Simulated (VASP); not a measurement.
# Pt (Fd-3m) in VASP: further runs

The runs below take Pt through single point, with PBE.

Program: VASP 6.6.1. These are calculated values, not measurements. Logs are shortened: lines on timing, memory, paths and dates and some standing lists are left out, and cuts for length are marked.

## (1) The cell of the first run

It takes space group Fd-3m (No. 227, cubic). The conventional cell has a = 5.780 Å, b = 5.780 Å, c = 5.780 Å, α = 90.00°, β = 90.00°, γ = 90.00°. Pt (site symmetry -43m) has 4 Pt at 2.50 Å within 3.3 Å.

This isn't the form of Pt at room conditions, which is fcc.

## (2) Single point, PBE, non-collinear spin, zero start, spin-orbit coupling

Input file INCAR:

```
ALGO     = Normal         # electronic algorithm
EDIFF    = 1E-6           # SCF threshold, eV
ENCUT    = 500            # plane-wave cutoff, eV
GGA      = PE             # functional
GGA_COMPAT= F            
ISIF     = 2              # what is computed and relaxed
ISMEAR   = -1             # smearing method
LASPH    = T              # aspherical terms in the spheres
LCHARG   = F              # write CHGCAR
LMAXMIX  = 4              # l up to which the mixer works
LORBIT   = 11             # projections on sites
LORBMOM  = T            
LREAL    = F              # projectors in reciprocal space
LSORBIT  = T              # spin-orbit coupling
LWAVE    = F              # write WAVECAR
MAGMOM   = 0 0 0 0 0 0    # initial moments
NBANDS   = 32             # bands
NELM     = 200            # most SCF steps
PREC     = Accurate       # precision mode
SIGMA    = 0.1            # smearing width, eV
```

Input file KPOINTS:

```
k-points
0
Gamma
  9 9 9
```

Input file POSCAR:

```
Pt
1.0
    0.0000000000      2.8898829689      2.8898829689
    2.8898829689      0.0000000000      2.8898829689
    2.8898829689      2.8898829689      0.0000000000
Pt
2
Direct
    0.1250000000      0.1250000000      0.1250000000
    0.8750000000      0.8750000000      0.8750000000
```

Potentials or basis: VASP PAW PBE potentials, release 64 (Pt).

On the command line:

```sh
cat potpaw_PBE.64/Pt/POTCAR > POTCAR
mpirun -np 1 vasp_ncl > vasp.out
```

OUTCAR:

```text
EDIFF = 1E-6
   ENCUT = 500
   GGA = PE
   ISIF = 2
   ISMEAR = -1
   LASPH = T
   LORBIT = 11
   LREAL = F
   LSORBIT = T
   NELM = 200
   PREC = Accurate

 ion  position               nearest neighbor table
   1  0.125  0.125  0.125-   2 2.50   2 2.50   2 2.50   2 2.50
   2  0.875  0.875  0.875-   1 2.50   1 2.50   1 2.50   1 2.50

  LATTYP: Found a face centered cubic cell.
 ALAT       =     5.7797659378

  Lattice vectors:

 A1 = (   0.0000000000,   2.8898829689,   2.8898829689)
 A2 = (   2.8898829689,   0.0000000000,   2.8898829689)
 A3 = (   2.8898829689,   2.8898829689,   0.0000000000)

Analysis of symmetry for initial positions (statically):
=====================================================================
 Subroutine PRICEL returns:
 Original cell was already a primitive cell.

 Routine SETGRP: Setting up the symmetry group for a
 face centered cubic supercell.

 Subroutine GETGRP returns: Found 48 space group operations
 (whereof 12 operations were pure point group operations)
 out of a pool of 48 trial point group operations.

The static configuration has the point symmetry D_3d.
 The point group associated with its full space group is O_h .

Analysis of symmetry for dynamics (positions and initial velocities):
=====================================================================
 Subroutine PRICEL returns:
 Original cell was already a primitive cell.

 Routine SETGRP: Setting up the symmetry group for a
 face centered cubic supercell.

 Subroutine GETGRP returns: Found 48 space group operations
 (whereof 12 operations were pure point group operations)
 out of a pool of 48 trial point group operations.

The dynamic configuration has the point symmetry D_3d.
 The point group associated with its full space group is O_h .

Analysis of structural, dynamic, and magnetic symmetry:
=====================================================================
 Subroutine PRICEL returns:
 Original cell was already a primitive cell.

 Routine SETGRP: Setting up the symmetry group for a
 face centered cubic supercell.

 Subroutine GETGRP returns: Found 48 space group operations
 (whereof 12 operations were pure point group operations)
 out of a pool of 48 trial point group operations.

The overall configuration has the point symmetry D_3d.
 The point group associated with its full space group is O_h .

 Subroutine INISYM returns: Found 48 space group operations
 (whereof 12 operations are pure point group operations),
 and found     1 'primitive' translations

----------------------------------------------------------------------------------------

                                     Primitive cell

  volume of cell :      48.2693

  direct lattice vectors                    reciprocal lattice vectors
     0.000000000  2.889882969  2.889882969    -0.173017387  0.173017387  0.173017387
     2.889882969  0.000000000  2.889882969     0.173017387 -0.173017387  0.173017387
     2.889882969  2.889882969  0.000000000     0.173017387  0.173017387 -0.173017387

  length of vectors
     4.086911688  4.086911688  4.086911688     0.299674905  0.299674905  0.299674905

  position of ions in fractional coordinates (direct lattice)
     0.125000000  0.125000000  0.125000000
     0.875000000  0.875000000  0.875000000

  ion indices of the primitive-cell ions
   primitive index   ion index
                 1           1
                 2           2

----------------------------------------------------------------------------------------

 KPOINTS: k-points

Automatic generation of k-mesh.
 Grid dimensions read from file:
 generate k-points for:    9    9    9

 Generating k-lattice:

  Cartesian coordinates                     Fractional coordinates (reciprocal lattice)
    -0.019224154  0.019224154  0.019224154     0.111111111  0.000000000  0.000000000
[... 99 lines left out ...]

 number of electron      20.0000005 magnetization      -0.0000000      0.0000000     -0.0000000

 Free energy of the ion-electron system (eV)
  ---------------------------------------------------
  ext. energy  EPLUGINS =         0.00000000
  ---------------------------------------------------
  free energy    TOTEN  =       -10.91476665 eV

  energy without entropy =      -10.77937978  energy(sigma->0) =      -10.84707321

 E-fermi :   5.0445     XC(G=0): -10.4257

 val. band max:        5.0354013296   @ k =  -0.3333   0.1111   0.0000
 cond. band min:       5.0553920550   @ k =  -0.3333   0.3333   0.0000
 fundamental gap:      0.0199907254
 Fermi energy:         5.0445372562

 k-point     1 :       0.0000    0.0000    0.0000
  band No.  band energies     occupation
      1      -1.9579      1.00000
      2      -1.9579      1.00000
      3       0.4134      1.00000
      4       0.4134      1.00000
      5       0.4134      1.00000
      6       0.4134      1.00000
[... 829 lines left out ...]
     31      14.4044      0.00000
     32      14.4044      0.00000

 [... further k-points ...]

------------------------ aborting loop because EDIFF is reached ----------------------------------------

  FORCE on cell =-STRESS in cart. coord.  units (eV):
  Direction    XX          YY          ZZ          XY          YZ          ZX
  --------------------------------------------------------------------------------------
  -------------------------------------------------------------------------------------
  Total       -0.1235043     -0.1235043     -0.1235043     -0.0000000      0.0000000      0.0000000
  in kB       -4.0994137     -4.0994137     -4.0994137     -0.0000000      0.0000000      0.0000000
  external PRESSURE =      -4.0994137 kB  Pullay stress =       0.0000000 kB

 VOLUME and BASIS-vectors are now :
 -----------------------------------------------------------------------------
  energy-cutoff  :      500.00
  volume of cell :       48.27
      direct lattice vectors                 reciprocal lattice vectors
     0.000000000  2.889882969  2.889882969    -0.173017387  0.173017387  0.173017387
     2.889882969  0.000000000  2.889882969     0.173017387 -0.173017387  0.173017387
     2.889882969  2.889882969  0.000000000     0.173017387  0.173017387 -0.173017387

 POSITION                                       TOTAL-FORCE (eV/Angst)
 -----------------------------------------------------------------------------------
      0.72247      0.72247      0.72247         0.000000     -0.000000      0.000000
      5.05730      5.05730      5.05730        -0.000000      0.000000     -0.000000
 -----------------------------------------------------------------------------------
    total drift:                               -0.000000      0.000000      0.000000

  FREE ENERGIE OF THE ION-ELECTRON SYSTEM (eV)
  ---------------------------------------------------
  free  energy   TOTEN  =       -10.9147666489 eV

  energy  without entropy=      -10.7793797793  energy(sigma->0) =      -10.84707321

 orbital moment (x)

 # of ion     p       d       tot
 ----------------------------------------
  1         0.000  -0.000  -0.000
  2        -0.000   0.000   0.000
 ----------------------------------------
            0.000  -0.000  -0.000

 orbital moment (y)

 # of ion     p       d       tot
 ----------------------------------------
  1        -0.000   0.000   0.000
  2         0.000  -0.000  -0.000
 ----------------------------------------
           -0.000  -0.000  -0.000

 orbital moment (z)

 # of ion     p       d       tot
 ----------------------------------------
  1        -0.000  -0.000  -0.000
  2        -0.000   0.000  -0.000
 ----------------------------------------
           -0.000  -0.000  -0.000

 Spin-Orbit-Coupling matrix elements

 Ion:    1  E_soc:     -0.7680382
 l=   1
     0.0000000    -0.0319008    -0.0319008
    -0.0319008     0.0000000    -0.0319008
    -0.0319008    -0.0319008     0.0000000
 l=   2
     0.0000000    -0.0085704     0.0000000    -0.0085704    -0.0875352
    -0.0085704     0.0000000    -0.0656514    -0.0085704    -0.0218838
     0.0000000    -0.0656514     0.0000000    -0.0656514     0.0000000
    -0.0085704    -0.0085704    -0.0656514     0.0000000    -0.0218838
    -0.0875352    -0.0218838     0.0000000    -0.0218838     0.0000000
 l=   3
     0.0000000     0.0000000     0.0000000     0.0000000     0.0000000     0.0000000     0.0000000
     0.0000000     0.0000000     0.0000000     0.0000000     0.0000000     0.0000000     0.0000000
     0.0000000     0.0000000     0.0000000     0.0000000     0.0000000     0.0000000     0.0000000
     0.0000000     0.0000000     0.0000000     0.0000000     0.0000000     0.0000000     0.0000000
     0.0000000     0.0000000     0.0000000     0.0000000     0.0000000     0.0000000     0.0000000
     0.0000000     0.0000000     0.0000000     0.0000000     0.0000000     0.0000000     0.0000000
     0.0000000     0.0000000     0.0000000     0.0000000     0.0000000     0.0000000     0.0000000

 Ion:    2  E_soc:     -0.7680382
 l=   1
     0.0000000    -0.0319008    -0.0319008
    -0.0319008     0.0000000    -0.0319008
    -0.0319008    -0.0319008     0.0000000
 l=   2
     0.0000000    -0.0085704     0.0000000    -0.0085704    -0.0875352
    -0.0085704     0.0000000    -0.0656514    -0.0085704    -0.0218838
     0.0000000    -0.0656514     0.0000000    -0.0656514     0.0000000
    -0.0085704    -0.0085704    -0.0656514     0.0000000    -0.0218838
    -0.0875352    -0.0218838     0.0000000    -0.0218838     0.0000000
 l=   3
     0.0000000     0.0000000     0.0000000     0.0000000     0.0000000     0.0000000     0.0000000
     0.0000000     0.0000000     0.0000000     0.0000000     0.0000000     0.0000000     0.0000000
     0.0000000     0.0000000     0.0000000     0.0000000     0.0000000     0.0000000     0.0000000
     0.0000000     0.0000000     0.0000000     0.0000000     0.0000000     0.0000000     0.0000000
     0.0000000     0.0000000     0.0000000     0.0000000     0.0000000     0.0000000     0.0000000
     0.0000000     0.0000000     0.0000000     0.0000000     0.0000000     0.0000000     0.0000000
     0.0000000     0.0000000     0.0000000     0.0000000     0.0000000     0.0000000     0.0000000

 total charge

# of ion       s       p       d       tot
------------------------------------------
    1        0.738   0.475   7.965   9.178
    2        0.738   0.475   7.965   9.178
--------------------------------------------------
tot          1.476   0.950  15.930  18.356

 magnetization (x)

# of ion       s       p       d       tot
------------------------------------------
    1        0.000   0.000  -0.000  -0.000
    2        0.000   0.000  -0.000  -0.000
--------------------------------------------------
tot          0.000   0.000  -0.000  -0.000

 magnetization (y)

# of ion       s       p       d       tot
------------------------------------------
    1        0.000   0.000   0.000   0.000
    2        0.000   0.000   0.000   0.000
--------------------------------------------------
tot          0.000   0.000   0.000   0.000

 magnetization (z)

# of ion       s       p       d       tot
------------------------------------------
    1        0.000   0.000   0.000   0.000
    2        0.000   0.000   0.000   0.000
--------------------------------------------------
tot          0.000   0.000   0.000   0.000
```

Run time: 2.3 min. Hardware: 1 thread of Intel Xeon 8481C, shared host; peak memory 0.3 GiB.

What came out:

```
Free energy                                           : -10.9148 eV
Pressure                                              : -0.4 GPa
Net moment                                            : 0.00 μB per cell
Valence electrons inside the program's atomic spheres : Pt 9.18
```

Moments on the atoms (μB; x, y, z):
```
Pt  0.00 0.00 0.00
Pt  0.00 0.00 0.00
```

(Part 1 of 2 ends here.)
